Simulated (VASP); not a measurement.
# B15HN16 (a cell with a defect) in VASP: notebook, part 2 of 2

VASP 6.6.1.

## 3. Single point, PBE

INCAR

```
SYSTEM = B15HN16
PREC = Accurate ; ENCUT = 520
EDIFF = 1E-6 ; ISMEAR = -1
SIGMA = 0.01 ; LREAL = Auto
LASPH = .True. ; NELM = 120
ALGO = Normal ; ISIF = 2
LWAVE = .False. ; LCHARG = .False.
GGA = PE ; NELECT = 127.0
NBANDS = 85 ; GGA_COMPAT = .False.
```

KPOINTS

```
Automatic mesh
0
Gamma
  1 1 1
  0.25 0.25 0.25
```

POSCAR

```
B15HN16
1.0
   -3.6241103844      3.6241103844     -3.6241103844
    3.6241103844      3.6241103844      3.6241103844
    3.6241103844     -3.6241103844     -3.6241103844
B N H
15 16 1
Direct
   -0.0032918126     -0.0033873398     -0.0044842062
    0.0052134259      0.2507319503      0.7509147523
    0.0053433585      0.5012403152      0.5005251123
   -0.0030949554      0.7458240218      0.2466286286
    0.2508316090      0.0050791296      0.7509563338
    0.2507718385      0.5012065009      0.2550865724
    0.2498508787      0.7494285114     -0.0006795184
    0.5013095746      0.0051688791      0.5005026289
    0.5013238616      0.2506603542      0.2550680281
    0.4952402725      0.4951253069     -0.0033570008
    0.4950493145      0.7466802071      0.7448261837
    0.7458393687     -0.0032983486      0.2465121973
    0.7495849713      0.2497533877     -0.0006316291
    0.7467615978      0.4949370599      0.7447821098
    0.7496533627      0.7495264940      0.4996234452
   -0.0164790059     -0.0165590456      0.2332833004
   -0.0014856130      0.2494971122      0.0022495308
    0.0047860383      0.5017811719      0.7516165861
   -0.0015348969      0.7524173904      0.4993804871
    0.2496565574     -0.0015961802      0.0022760308
    0.2506899755      0.2505374770      0.7731774020
    0.2506171608      0.5230591629      0.5004236811
    0.2496727389      0.7523814811      0.2482614125
    0.5019181013      0.0046685895      0.7516575766
    0.5232112954      0.2504907816      0.5004473701
    0.5018923831      0.5017603023      0.2545537227
    0.4976903483      0.7486301788     -0.0015111859
    0.7525323968     -0.0016224676      0.4993733411
    0.7525087993      0.2495244213      0.2482570474
    0.7487768945      0.4976146662     -0.0014471655
    0.7487197857      0.7486278474      0.7473889900
    0.1486212909      0.1487183586      0.3982116111
```

Potentials or basis: VASP PAW PBE potentials, release 64 (B, N, H).

Command:

```sh
$ cat potpaw_PBE.64/B/POTCAR potpaw_PBE.64/N/POTCAR potpaw_PBE.64/H/POTCAR > POTCAR
$ mpirun -np 1 vasp_std > vasp.out
```

OUTCAR:

```text
SYSTEM = B15HN16
   PREC = Accurate
   ENCUT = 520
   EDIFF = 1E-6
   ISMEAR = -1
   LREAL = Auto
   LASPH = .True.
   NELM = 120
   ISIF = 2
   GGA = PE
   NELECT = 127.0

 ion  position               nearest neighbor table
   1  0.997  0.997  0.996-  16 1.55  31 1.56  17 1.57  20 1.57
   2  0.005  0.251  0.751-  21 1.50  18 1.58  28 1.58  17 1.59
   3  0.005  0.501  0.501-  22 1.50  18 1.58  29 1.58  19 1.59
   4  0.997  0.746  0.247-  16 1.55  30 1.56  19 1.57  23 1.57
   5  0.251  0.005  0.751-  21 1.50  24 1.58  19 1.58  20 1.59
   6  0.251  0.501  0.255-  22 1.50  26 1.58  17 1.58  23 1.59
[... 12 lines left out ...]
  19  0.998  0.752  0.499-  15 1.56   4 1.57   5 1.58   3 1.59
  20  0.250  0.998  0.002-   7 1.56   1 1.57   9 1.58   5 1.59
  21  0.251  0.251  0.773-  10 1.50   5 1.50   2 1.50
  22  0.251  0.523  0.500-  11 1.50   3 1.50   6 1.50
  23  0.250  0.752  0.248-   7 1.56   4 1.57   8 1.58   6 1.59
  24  0.502  0.005  0.752-  13 1.55   5 1.58   8 1.58  11 1.59
  25  0.523  0.250  0.500-  14 1.50   8 1.50   9 1.50
  26  0.502  0.502  0.255-  15 1.55   9 1.58   6 1.58  10 1.59
  27  0.498  0.749  0.998-  12 1.56   7 1.56  10 1.58  11 1.58
  28  0.753  0.998  0.499-  15 1.56  12 1.57   2 1.58   8 1.59
  29  0.753  0.250  0.248-  13 1.56  12 1.57   3 1.58   9 1.59
  30  0.749  0.498  0.999-   4 1.56  13 1.56  10 1.58  14 1.58
  31  0.749  0.749  0.747-   1 1.56  15 1.56  11 1.58  14 1.58
  32  0.149  0.149  0.398-  16 1.04

  LATTYP: Found a body centered cubic cell.
 ALAT       =     7.2482207688

  Lattice vectors:

 A1 = (  -3.6241103844,   3.6241103844,  -3.6241103844)
 A2 = (   3.6241103844,   3.6241103844,   3.6241103844)
 A3 = (   3.6241103844,  -3.6241103844,  -3.6241103844)

Analysis of symmetry for initial positions (statically):
=====================================================================
 Subroutine PRICEL returns:
 Original cell was already a primitive cell.

 Routine SETGRP: Setting up the symmetry group for a
 body centered cubic supercell.

 Subroutine GETGRP returns: Found  1 space group operations
 (whereof  1 operations were pure point group operations)
 out of a pool of 48 trial point group operations.

The static configuration has the point symmetry C_1 .

Analysis of symmetry for dynamics (positions and initial velocities):
=====================================================================
 Subroutine PRICEL returns:
 Original cell was already a primitive cell.

 Routine SETGRP: Setting up the symmetry group for a
 body centered cubic supercell.

 Subroutine GETGRP returns: Found  1 space group operations
 (whereof  1 operations were pure point group operations)
 out of a pool of 48 trial point group operations.

The dynamic configuration has the point symmetry C_1 .

 Subroutine INISYM returns: Found  1 space group operations
 (whereof  1 operations are pure point group operations),
 and found     1 'primitive' translations

----------------------------------------------------------------------------------------

                                     Primitive cell

  volume of cell :     190.3988

  direct lattice vectors                    reciprocal lattice vectors
    -3.624110384  3.624110384 -3.624110384     0.000000000  0.137964893 -0.137964893
     3.624110384  3.624110384  3.624110384     0.137964893  0.137964893  0.000000000
     3.624110384 -3.624110384 -3.624110384     0.137964893  0.000000000 -0.137964893

  length of vectors
[... 99 lines left out ...]
  0.250000  0.250000  0.250000      2.000000
   k-points           NKPTS =      1   k-points in BZ     NKDIM =      1   number of bands    NBANDS=     85
   number of dos      NEDOS =    301   number of ions     NIONS =     32
   total plane-waves  NPLWV = 110592
   dimension x,y,z NGX =    48 NGY =   48 NGZ =   48
   dimension x,y,z NGXF=    96 NGYF=   96 NGZF=   96
   ions per type =              15  16   1
   NGX,Y,Z   is equivalent  to a cutoff of  12.71, 12.71, 12.71 a.u.
   NGXF,Y,Z  is equivalent  to a cutoff of  25.42, 25.42, 25.42 a.u.
 SYSTEM =  B15HN16
   PREC   = accura    normal or accurate (medium, high low for compatibility)
   ISTART =      0    job   : 0-new  1-cont  2-samecut
   ICHARG =      2    charge: 1-file 2-atom 10-const
   ISPIN  =      1    spin polarized calculation?
   LNONCOLLINEAR =      F non collinear calculations
   LSORBIT =      F    spin-orbit coupling
   LASPH  =      T    aspherical Exc in radial PAW
   ENCUT  =  520.0 eV  38.22 Ry    6.18 a.u.  11.67 11.67 11.67*2*pi/ulx,y,z
   NELM   =    120;   NELMIN=  2; NELMDL= -5     # of ELM steps
   EDIFF  = 0.1E-05   stopping-criterion for ELM
   LREAL  =      T    real-space projection
   EDIFFG = 0.1E-04   stopping-criterion for IOM
   NSW    =      0    number of steps for IOM
   IBRION =     -1    ionic relax: 0-MD 1-quasi-New 2-CG
   NFREE  =      0    steps in history (QN), initial steepest desc. (CG)
   ISIF   =      2    stress and relaxation
   ISYM   =      2    0-nonsym 1-usesym 2-fastsym
   POTIM  = 0.5000    time-step for ionic-motion
   TEBEG  =    0.0;   TEEND  =   0.0 temperature during run
   PSTRESS=    0.0 pullay stress
   NELECT =     127.0000    total number of electrons
   NUPDOWN=      -1.0000    fix difference up-down
   EMIN   =  10.00;   EMAX   =-10.00  energy-range for DOS
   EFERMI =   0.00;   METHOD = LEGACY
   ISMEAR =    -1;   SIGMA  =   0.01  broadening in eV -4-tet -1-fermi 0-gaus
   EFERMI_NEDOS =   21; number of points for ismear=-14 and -15
   IALGO  =     38    algorithm
   IMIX   =      4    mixing-type and parameters
     AMIX     =   0.40;   BMIX     =  1.00
     AMIX_MAG =   1.60;   BMIX_MAG =  1.00
  volume/ion in A,a.u.               =       5.95        40.15
  Fermi-wavevector in a.u.,A,eV,Ry     =   1.430391  2.703046 27.837756  2.046017
  Thomas-Fermi vector in A             =   2.550241
   LORBIT       =      0    0 simple, 1 ext, 2 COOP (PROOUT), +10 PAW based schemes
   GGA     = PE    functional components
   LHFCALC =     F    Hartree Fock is set to
   AEXX    =    0.0000 exact exchange contribution
   IVDW    =     0    specifies the selected vdW correction
   LEPSILON=     F    determine dielectric tensor
   LRPA    =     F    only Hartree local field effects (RPA)
 non-spin polarized calculation
  energy-cutoff  :      520.00
  volume of cell :      190.40
 maximum number of plane-waves:      5072
 NGX is ok and might be reduce to    48

 number of electron     127.0000017 magnetization

 Free energy of the ion-electron system (eV)
  ---------------------------------------------------
  ext. energy  EPLUGINS =         0.00000000
  ---------------------------------------------------
  free energy    TOTEN  =      -261.30224072 eV

  energy without entropy =     -261.27974822  energy(sigma->0) =     -261.29099447

 E-fermi :   7.6552     XC(G=0): -12.6856

 val. band max:        7.6443572065   @ k =   0.2500   0.2500   0.2500
 cond. band min:      14.3770061460   @ k =   0.2500   0.2500   0.2500
 fundamental gap:      6.7326489395
 Fermi energy:         7.6551889850

 k-point     1 :       0.2500    0.2500    0.2500
  band No.  band energies     occupation
      1     -11.9396      2.00000
      2     -11.7722      2.00000
      3     -11.7713      2.00000
      4     -11.3025      2.00000
      5      -9.0829      2.00000
      6      -8.6925      2.00000
[... 67 lines left out ...]
     74      15.0852      0.00000
     75      15.0999      0.00000
 [bands above 75 left out]

------------------------ aborting loop because EDIFF is reached ----------------------------------------

  FORCE on cell =-STRESS in cart. coord.  units (eV):
  Direction    XX          YY          ZZ          XY          YZ          ZX
  --------------------------------------------------------------------------------------
  -------------------------------------------------------------------------------------
  Total       18.2787982     18.2363046     18.3011817     -0.2290184      0.2248119      0.2415676
  in kB      153.8133309    153.4557541    154.0016853     -1.9271551      1.8917580      2.0327551
  external PRESSURE =     153.7569234 kB  Pullay stress =       0.0000000 kB

 VOLUME and BASIS-vectors are now :
 -----------------------------------------------------------------------------
  energy-cutoff  :      520.00
  volume of cell :      190.40
      direct lattice vectors                 reciprocal lattice vectors
    -3.624110384  3.624110384 -3.624110384     0.000000000  0.137964893 -0.137964893
     3.624110384  3.624110384  3.624110384     0.137964893  0.137964893  0.000000000
     3.624110384 -3.624110384 -3.624110384     0.137964893  0.000000000 -0.137964893

 POSITION                                       TOTAL-FORCE (eV/Angst)
 -----------------------------------------------------------------------------------
      3.60751      3.61616     -3.60821         0.007374      0.011833     -0.012613
      3.61118     -1.79382     -1.83161        -0.004110     -0.014192     -0.011393
      3.61114      0.02196     -0.01677         0.002963     -0.027535      0.009271
     -0.01614      5.42203     -1.80375         0.003030      0.000037      0.006893
      1.83091     -1.79410     -3.61218         0.009532     -0.007877      0.001871
      1.83206      1.80079     -0.01686        -0.030066      0.001081      0.001585
[... 24 lines left out ...]
      2.70829      2.71793     -2.70895        -0.002923     -0.011957     -0.002876
      1.44351     -0.36557     -1.44281         0.007469      0.006122     -0.011475
 -----------------------------------------------------------------------------------
    total drift:                                0.006293     -0.000575     -0.004773

  FREE ENERGIE OF THE ION-ELECTRON SYSTEM (eV)
  ---------------------------------------------------
  free  energy   TOTEN  =      -261.3022407249 eV

  energy  without entropy=     -261.2797482193  energy(sigma->0) =     -261.29099447
```

It took 1.8 min on 1 thread of Intel Xeon (Emerald Rapids), shared host; peak memory 0.33 GiB.

What came out:

```yaml
Free_energy: -261.3022 eV
Largest_force: 0.031 eV/Å
```

Forces on the atoms (eV/Å):
```
B    0.007  0.012 -0.013
B   -0.004 -0.014 -0.011
B    0.003 -0.028  0.009
B    0.003  0.000  0.007
B    0.010 -0.008  0.002
B   -0.030  0.001  0.002
B    0.014  0.008 -0.001
B   -0.004 -0.019 -0.008
B   -0.001 -0.002  0.022
B   -0.005 -0.002  0.001
B   -0.003  0.006 -0.025
B    0.004  0.003 -0.012
B    0.000  0.008 -0.007
B    0.030  0.004 -0.008
B    0.002 -0.005  0.004
N   -0.001  0.008 -0.002
N    0.007  0.007  0.017
N    0.004 -0.006  0.010
N   -0.010  0.003 -0.019
N   -0.015 -0.001 -0.001
N   -0.004  0.014  0.011
N    0.001  0.007  0.002
N   -0.003 -0.003 -0.003
N   -0.010 -0.007  0.003
N   -0.004  0.008  0.008
N    0.000  0.010  0.004
N   -0.006  0.000  0.001
N    0.010 -0.002  0.009
N    0.008  0.000  0.006
N   -0.007  0.006  0.008
N   -0.003 -0.012 -0.003
H    0.007  0.006 -0.011
```

Levels at points of the mesh, in eV from the Fermi level:
```tsv
k point	band 60	band 61	band 62	band 63	band 64	band 65	band 66	band 67	band 68	band 69
(0.25, 0.25, 0.25)	-1.88	-1.84	-1.19	-0.01	-0.01	6.72	6.74	6.76	6.76	6.84
```

Caveat: the k points lie up to 1.23 Å⁻¹ apart, too coarse for converged energies and pressures of a metal; the cell carries a net charge on a neutralising background, which shifts energy and pressure; the cell is charged against a uniform background, so pressure and absolute levels hang on convention; an odd number of electrons without spin polarisation forces a metal; a magnetic or distorted state may lie lower.
